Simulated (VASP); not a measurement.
Write the native input for VASP 6.6.1 that does the following.

| Item | Value |
| --- | --- |
| Task | single point |
| Functional | LDA |
| Potentials or basis | VASP PAW LDA potentials, release 64 (H, Si, Hf_pv) |
| Cutoff | 400 eV |
| k mesh | 1 × 1 × 1 |
| Occupations | fermi-dirac, width 0.02 eV |
| Spin | no spin polarisation |
| Dipole correction | no |
| Further INCAR settings | LREAL = Auto; ALGO = Normal; EDIFF = 1e-06; NBANDS = 71; NELMDL = -8 |

The structure of HfSi20H10 lies in POSCAR:

```
HfSi20H10
1.0
    7.6791800000      0.0000000000      0.0000000000
    0.0000000000      7.6791800000      0.0000000000
    0.0000000000      0.0000000000     18.2543620000
H Si Hf
10 20 1
Direct
    0.4093926695      0.0000000000      0.0547814270
    0.0906086327      0.0000000000      0.0547814270
    0.9093939718      0.0000000000      0.0547814270
    0.5906099349      0.0000000000      0.0547814270
    0.4093926695      0.5000013022      0.0547814270
    0.0906086327      0.5000013022      0.0547814270
    0.9093939718      0.5000013022      0.0547814270
    0.5906099349      0.5000013022      0.0547814270
    0.2279019374      0.4537333413      0.4628482770
    0.7839508906      0.4244984491      0.4546858444
    0.2500006511      0.0000000000      0.1021947521
    0.7500019533      0.0000000000      0.1021947521
    0.2500006511      0.5000013022      0.1021947521
    0.7500019533      0.5000013022      0.1021947521
    0.2388796720      0.2476175842      0.1683707160
    0.7466291974      0.2566159408      0.1690609620
    0.2469274063      0.7552499095      0.1783354576
    0.7555884873      0.7353519516      0.1753882168
   -0.0094020455      0.2240734037      0.2366721992
    0.4983474798      0.3178334145      0.2298026083
    0.0013022224      0.7129537268      0.2552266686
    0.4943236127      0.7943816918      0.2402494264
   -0.0114986236     -0.0178925354      0.3167790800
    0.4985818798      0.0687833857      0.3005199524
    0.0157959574      0.4465320516      0.3166914297
    0.5154977485      0.5110962368      0.3300087946
    0.2520842069      0.0619206738      0.3809774343
    0.7491424866      0.0368268487      0.3918460694
    0.2610825635      0.3791550660      0.3867952219
    0.7603155545      0.3612755529      0.3772796880
    0.5037517027      0.8203349837      0.3874580771
```

One way to write it, as run:

INCAR

```
PREC = Accurate ; ENCUT = 400
EDIFF = 1E-6 ; ISMEAR = -1
SIGMA = 0.02 ; LREAL = Auto
LASPH = True ; NELM = 120
ALGO = Normal ; ISIF = 2
LWAVE = False ; LCHARG = False
GGA = CA ; NBANDS = 71
GGA_COMPAT = False ; NELMDL = -8
```

KPOINTS

```
regular mesh
0
Gamma
  1 1 1
```

Potentials or basis: VASP PAW LDA potentials, release 64 (H, Si, Hf_pv).

Launch:

```sh
$ cat potpaw_LDA.64/H/POTCAR potpaw_LDA.64/Si/POTCAR potpaw_LDA.64/Hf_pv/POTCAR > POTCAR
$ mpirun -np 1 vasp_gam > vasp.out
```

Results of the run:

| Quantity | Value |
| --- | --- |
| Largest force | 1.634 eV/Å |

Caveat: the k points lie up to 0.82 Å⁻¹ apart, too coarse for converged energies, forces and pressures; there is no dipole correction, which matters where the two faces differ.

Run time: 110 s on 1 thread of Intel Xeon 8481C (shared host), peak memory 0.46 GiB.
